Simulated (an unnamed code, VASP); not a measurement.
# Lu in VASP and in the unnamed code

```
Lu
1.0
     3.38239    0.00000    0.00000
    -1.69120    2.92924    0.00000
     0.00000    0.00000    5.25241
Lu
2
Direct
  0.33333 0.66667 0.25000
  0.66667 0.33333 0.75000
```

Alike in both runs: task single point; functional LDA; k mesh 11 × 11 × 7; occupations fermi-dirac, width 0.1 eV; no spin polarisation.

|  | VASP | unnamed code |
| --- | --- | --- |
| version | VASP 6.6.1 | unnamed code |
| potentials or method | VASP PAW PBE potentials, release 64 (Lu) | plane waves (420 eV) with PAW, scalar-relativistic |
| plane-wave cutoff (eV) | 520 | 420 |
| valence electrons in the cell | 50 | 50 |

|  | VASP | unnamed code | unnamed code less VASP |
| --- | --- | --- | --- |
| pressure (GPa) | 0.3 | 0.0 | -0.26 |
| traceless stress, the component that is largest in VASP (GPa) | 0.16 | 0.13 | -0.035 |

VASP's potentials were made for PBE, not for LDA, and the unnamed code warns of the same on its side. LDA's correlation is that of Perdew and Zunger in VASP and of Perdew and Wang (1992) in the unnamed code.

Spin-orbit coupling is off throughout.

Run times:

- unnamed code: 1.3 s of wall time on 2 threads of an AMD EPYC 9R45 (Zen 5), started by `dft run input.yaml --threads 2 --pin off --max-ram 5120MiB --backend cpu --events-out ev --progress --plain --runs-dir out`.

Each run was timed once on a host shared with other jobs, which can slow it. A run may also have computed things that aren't shown. The unnamed code was a development build.
